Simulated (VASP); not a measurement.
A run of VASP 6.6.1:

File INCAR:

```
SYSTEM = Al
PREC     = Accurate       ! precision mode
ENCUT    = 520            ! plane-wave cutoff, eV
EDIFF    = 1E-6           ! SCF threshold, eV
ISMEAR   = -1             ! smearing method
SIGMA    = 0.08           ! smearing width, eV
LREAL    = .False.        ! projectors in reciprocal space
LASPH    = .True.         ! aspherical terms in the spheres
NELM     = 80             ! most SCF steps
ALGO     = Normal         ! electronic algorithm
ISIF     = 2              ! what is computed and relaxed
LWAVE    = .False.        ! write WAVECAR
LCHARG   = .True.         ! write CHGCAR
LDIPOL   = .True.       
IDIPOL   = 3            
DIPOL    = 0.5 0.5 0.500
GGA      = PE             ! functional
LELF     = .True.         ! ELF
LVHAR    = .True.       
LVACPOTAV= .True.       
NBANDS   = 18             ! bands
```

KPOINTS

```
Automatic mesh
0
Gamma
  16 16 1
  0 0 0
```

Contents of POSCAR:

```
Al
1.0
    2.8574853682      0.0000000000      0.0000000000
   -1.4287426841      2.4746549198      0.0000000000
    0.0000000000      0.0000000000     27.6656000000
Al
6
Direct
    0.1666666667      0.3333333333      0.2884232327
    0.5000000000      1.0000000000      0.3733263991
    0.8333333333      0.6666666667      0.4574612037
    0.1666666667      0.3333333333      0.5425387958
    0.5000000000      1.0000000000      0.6266736016
    0.8333333333      0.6666666667      0.7115767664
```

Potentials or basis: VASP PAW PBE potentials, release 64 (Al).

Command:

```sh
$ cat potpaw_PBE.64/Al/POTCAR > POTCAR
$ mpirun -np 1 vasp_std > vasp.out
```

Hardware: 1 thread of AMD EPYC 9R45 96-Core Processor (Zen 5) (shared host).

Question: Estimate the wall time of this run.

Answer: Run time: 2.2 min on 1 thread of AMD EPYC 9R45 96-Core Processor (Zen 5), on a shared host, peak memory 0.32 GiB. Counts: scf iterations 23, k points 30.
